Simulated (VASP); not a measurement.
Set up this calculation in VASP 6.6.1, as the native input.

```
Task                   : single point
Functional             : PBE
Potentials or basis    : VASP PAW PBE potentials, release 64 (Rb_sv, Cd)
Cutoff                 : 520 eV
k mesh                 : 4 × 4 × 4
Occupations            : gaussian, width 0.1 eV
Spin                   : no spin polarisation
Dipole correction      : no
Further INCAR settings : ALGO = Normal; EDIFF = 1e-06; NBANDS = 18
```

The structure of RbCd lies in POSCAR:

```
RbCd
1.0
    4.4516125341      0.0000000000      0.0000000000
    0.0000000000      4.4516125341      0.0000000000
    0.0000000000      0.0000000000      4.4516125341
Rb Cd
1 1
Direct
    0.5000000000      0.5000000000      0.5000000000
    0.0000000000      0.0000000000      0.0000000000
```

The cell was generated, and may not be a known phase.

The input as run:

INCAR

```
SYSTEM = RbCd
ALGO = Normal
EDIFF = 1E-6
ENCUT = 520
GGA = PE
ISIF = 2
ISMEAR = 0
LASPH = .True.
LCHARG = .False.
LREAL = .False.
LWAVE = .False.
NBANDS = 18
NELM = 100
PREC = Accurate
SIGMA = 0.1
```

KPOINTS

```
k-points
0
Gamma
  4 4 4
  0 0 0
```

Potentials or basis: VASP PAW PBE potentials, release 64 (Rb_sv, Cd).

The run is started by

```bash
$ cat potpaw_PBE.64/Rb_sv/POTCAR potpaw_PBE.64/Cd/POTCAR > POTCAR
$ mpirun -np 1 vasp_std > vasp.out
```

It gave:

```json
{
 "Pressure": "0.2 GPa",
 "Band gap on the k mesh": "zero (an odd number of electrons rules out a gap without spin polarisation)"
}
```

Wall time 21 s on 1 thread of Intel(R) Xeon(R) Platinum 8375C CPU @ 2.90GHz (Ice Lake), with other jobs on the host, peak memory 0.2 GiB.
